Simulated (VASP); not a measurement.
C, 2 atoms in the cell. The structure is trigonal, space group R-3m (No. 166). The conventional cell has a = 2.560 Å, b = 2.560 Å, c = 5.993 Å, α = 90.00°, β = 90.00°, γ = 120.00°. C (site symmetry 3m) has 4 C at 1.50 to 1.56 Å within 2.0 Å.  This cell differs from its parent crystal: equal xy, yz and zx shear strains of -3 %.

* Program: VASP 6.6.1
* Task: electric field gradients
* Functional: PBE
* Potentials or basis: VASP PAW PBE potentials, release 64 (C)
* Cutoff: 520 eV
* k mesh: 20 × 20 × 20
* Occupations: fermi-dirac, width 0.08 eV
* Spin: no spin polarisation
* Dipole correction: no
* Further INCAR settings: ALGO = Normal; EDIFF = 1e-08; NBANDS = 11

Potentials or basis: VASP PAW PBE potentials, release 64 (C).

Run with:

```bash
$ cat potpaw_PBE.64/C/POTCAR > POTCAR
$ mpirun -np 1 vasp_std > vasp.out
```

Hardware: 1 thread of Intel(R) Xeon(R) Platinum 8488C (Sapphire Rapids) (shared host).

Question: How long does it take, and how much memory?

Answer: It took 57 s on 1 thread of Intel(R) Xeon(R) Platinum 8488C (Sapphire Rapids), on a shared host, peak memory 0.18 GiB. Counts: scf iterations 15, k points 781.
